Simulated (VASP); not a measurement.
## Mn: single point with r2SCAN

Mn:

```
Mn
1.0
     4.37884    0.00000    0.00000
     0.00000    4.37884    0.00000
     0.00000    0.00000    4.37884
Mn
8
Direct
  0.00000 0.00000 0.00000
  0.50000 0.50000 0.50000
  0.25000 0.00000 0.50000
  0.75000 0.00000 0.50000
  0.50000 0.25000 0.00000
  0.50000 0.75000 0.00000
  0.00000 0.50000 0.25000
  0.00000 0.50000 0.75000
```

```
Program                : VASP 6.6.1
Task                   : single point
Functional             : r2SCAN
Potentials or basis    : VASP PAW PBE potentials, release 64 (Mn_pv)
Cutoff                 : 520 eV
k mesh                 : 6 × 6 × 6
Occupations            : fermi-dirac, width 0.1 eV
Spin                   : no spin polarisation
Dipole correction      : no
Further INCAR settings : ALGO = Normal; EDIFF = 1e-07; NBANDS = 62
```

The pressure is 0.5 GPa. The band gap on the k mesh is zero (band 52 reaches 11.14 eV, above the bottom of band 53 at 10.83 eV).

Levels at points of the mesh, in eV from the Fermi level:
| k point | band 49 | band 50 | band 51 | band 52 | band 53 | band 54 | band 55 | band 56 |
| --- | --- | --- | --- | --- | --- | --- | --- | --- |
| (0.00, 0.00, 0.00) | -1.12 | 0.04 | 0.04 | 0.04 | 0.06 | 0.06 | 0.06 | 0.31 |
| (0.50, 0.00, 0.00) | -0.52 | -0.52 | -0.44 | -0.44 | -0.15 | -0.15 | 0.39 | 0.39 |
| (0.50, 0.50, 0.00) | -0.81 | -0.81 | -0.65 | -0.18 | 0.21 | 0.45 | 0.45 | 0.61 |
| (0.50, 0.50, 0.50) | -0.10 | -0.10 | -0.10 | -0.10 | -0.10 | -0.10 | 0.99 | 0.99 |

Run time: 8.1 min on 1 thread of Intel(R) Xeon(R) Platinum 8259CL CPU @ 2.50GHz (Skylake/Cascade Lake), with other jobs on the host, peak memory 0.24 GiB.

Caveat: the PAW data sets were made with another functional, which shifts forces and pressure a little; the run has no spin polarisation. Spin polarisation is off, so any magnetic state and its effect on volume and gap are missing.
